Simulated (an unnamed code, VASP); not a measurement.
**H in VASP and in the unnamed code**

The input INCAR:

```
SYSTEM = H
PREC     = Accurate       ! precision mode
ENCUT    = 520            ! plane-wave cutoff, eV
EDIFF    = 1E-7           ! SCF threshold, eV
ISMEAR   = 0              ! smearing method
SIGMA    = 0.05           ! smearing width, eV
LREAL    = .FALSE.        ! projectors in reciprocal space
LASPH    = .TRUE.         ! aspherical terms in the spheres
NELM     = 150            ! most SCF steps
ALGO     = Normal         ! electronic algorithm
ISIF     = 2              ! what is computed and relaxed
LWAVE    = .FALSE.        ! write WAVECAR
LCHARG   = .TRUE.         ! write CHGCAR
ISPIN    = 2              ! spin polarisation
MAGMOM   = 1.05 1.05      ! initial moments
LORBIT   = 11             ! projections on sites
GGA      = PE             ! functional
LELF     = .TRUE.         ! ELF
LVHAR    = .TRUE.       
NBANDS   = 12             ! bands
```

File KPOINTS:

```
regular mesh
0
G
  6 6 6
  0 0 0
```

The input POSCAR:

```
H
1.0
    5.2996000000      0.0000000000      0.0000000000
   -2.6498000000      4.5895882299      0.0000000000
    0.0000000000      0.0000000000      4.3519000000
H
2
Direct
    0.3333333333      0.6666666667      0.2500000000
    0.6666666667      0.3333333333      0.7500000000
```

Input for the unnamed code:

```yaml
crystal:
  lattice:
    - [5.2996, 0.0, 0.0]
    - [-2.6498, 4.5895882299, 0.0]
    - [0.0, 0.0, 4.3519]
  atoms:
    - { symbol: H, position: [0.3333333333, 0.6666666667, 0.25], spin: 1.05 }
    - { symbol: H, position: [0.6666666667, 0.3333333333, 0.75], spin: 1.05 }
basis:
  ecutwfc: 520.0
kpoints:
  mp_grid: { grid: [6, 6, 6] }
hamiltonian:
  xc: pbe
scf:
  occupations: { method: gaussian, width: 0.05 }
output:
  forces: true
  stress: true
  eigenvalues: true
  populations: true
magnetization:
  spin_polarized: true
```

Alike in both runs: task single point; functional PBE; k mesh 6 × 6 × 6; occupations gaussian, width 0.05 eV; collinear spin.

```csv
,VASP,unnamed code
version,VASP 6.6.1,unnamed code
potentials or method,"VASP PAW PBE potentials, release 64 (H)","scalar-relativistic, plane waves, PAW"
plane-wave cutoff (eV),520,520
valence electrons in the cell,2,2
```

The unnamed code gave:

```
gap on the k mesh at the Fermi level (eV)                     : 6.79
least direct gap on the mesh (eV)                             : 7.27
pressure (GPa)                                                : 0.1
net moment per atom (μB)                                      : 1.00
size of the moment on the site where the two differ most (μB) : 0.95
```

Problem. Which values does VASP return?

Solution. gap on the k mesh at the Fermi level (eV): 6.79; least direct gap on the mesh (eV): 7.27; pressure (GPa): 0.0; net moment per atom (μB): 1.00; size of the moment on the site where the two differ most (μB): 0.38.

Site moments also hang on the region over which each program counts them. The unnamed code's warnings: nearly empty spin channel levels not settled, published levels not confirmed.

Cost of the runs:

|  | VASP | unnamed code |
| --- | --- | --- |
| wall time | not given | 16 s |
| run on | 1 core | 1 thread |
| processor | Intel Xeon 6975P-C (Granite Rapids) | Arm Neoverse V1 |
| launch command | `mpirun -np 1 vasp_std > vasp.out` | `dft run input.yaml --threads 1 --pin off --max-ram 2048MiB --backend cpu --events-out ev --progress --plain --runs-dir out` |

Each run was timed once on a shared host, so it is rough. A run may also have computed things that aren't shown. The unnamed code was a development build. These times show the scale of the cost.
